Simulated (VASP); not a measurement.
Wanted: the native input for a VASP 6.6.1 run.

* Task: single point
* Functional: PBE
* Potentials or basis: VASP PAW PBE potentials, release 64 (Cs_sv, Ag)
* Cutoff: 520 eV
* k mesh: 4 × 2 × 2
* Occupations: gaussian, width 0.1 eV
* Spin: no spin polarisation
* Dipole correction: no
* Further INCAR settings: ALGO = Normal; EDIFF = 1e-07; NBANDS = 50

The structure of CsAg lies in POSCAR:

```
CsAg
1.0
    2.6262528357     -4.5488033449      0.0000000000
   -7.8787585070     -4.5488033449      0.0000000000
    0.0000000000      0.0000000000     -9.5026734632
Cs Ag
4 4
Direct
    0.0000000000      1.0000000000      0.0000000000
    0.0000000000      1.0000000000      0.5000000000
    0.5000000000      0.5000000000      0.0000000000
    0.5000000000      0.5000000000      0.5000000000
    0.5000000000      0.8333333333      0.7500000000
    0.5000000000      0.8333333333      0.2500000000
    1.0000000000      0.3333333333      0.7500000000
    1.0000000000      0.3333333333      0.2500000000
```

These files were run (other wordings do the same):

INCAR

```
PREC = Accurate ; ENCUT = 520
EDIFF = 1E-7 ; ISMEAR = 0
SIGMA = 0.1 ; LREAL = F
LASPH = T ; NELM = 100
ALGO = Normal ; ISIF = 2
LWAVE = F ; LCHARG = F
GGA = PE ; NBANDS = 50
```

KPOINTS

```
Automatic mesh
0
Gamma
  4 2 2
```

Potentials or basis: VASP PAW PBE potentials, release 64 (Cs_sv, Ag).

The run is started by

```bash
$ cat potpaw_PBE.64/Cs_sv/POTCAR potpaw_PBE.64/Ag/POTCAR > POTCAR
$ mpirun -np 1 vasp_std > vasp.out
```

It gave:

The pressure is 0.0 GPa. The band gap on the k mesh is 1.11 eV.

Caveat: spin-orbit coupling is left out, which moves the levels of the heavy elements.

Wall time 4 min on 1 thread of Intel(R) Xeon(R) Platinum 8488C (Sapphire Rapids), on a shared host, peak memory 0.57 GiB.
